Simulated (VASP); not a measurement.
Si: single point with LDA

Crystal: Si.

```
Si
1.0
     0.00000    2.70073    2.70073
     2.70073    0.00000    2.70073
     2.70073    2.70073    0.00000
Si
2
Direct
  0.00000 0.00000 0.00000
  0.25000 0.25000 0.25000
```

```yaml
Program: VASP 6.6.1
Task: single point
Functional: LDA
Potentials_or_basis: VASP PAW LDA potentials, release 64 (Si)
Cutoff: 500 eV
k_mesh: 10 × 10 × 10
Occupations: gaussian, width 0.02 eV
Spin: no spin polarisation
```

The pressure is 0.1 GPa and the band gap on the k mesh is 0.45 eV (least direct gap 2.53 eV).

Levels at points of the mesh, in eV from the valence-band top:
```
           k point  band 1  band 2  band 3  band 4  band 5  band 6  band 7  band 8
(0.00, 0.00, 0.00)  -12.07    0.00    0.00    0.00    2.53    2.53    2.53    3.40
(0.50, 0.00, 0.00)   -9.69   -7.07   -1.21   -1.21    1.49    3.29    3.29    7.54
(0.50, 0.50, 0.00)   -7.87   -7.87   -2.90   -2.90    0.57    0.57   10.12   10.12
```

Wall time 9.8 s on 1 thread of Intel(R) Xeon(R) Processor (Emerald Rapids) (shared host), peak memory 0.14 GiB.

A k mesh can miss the band edges.
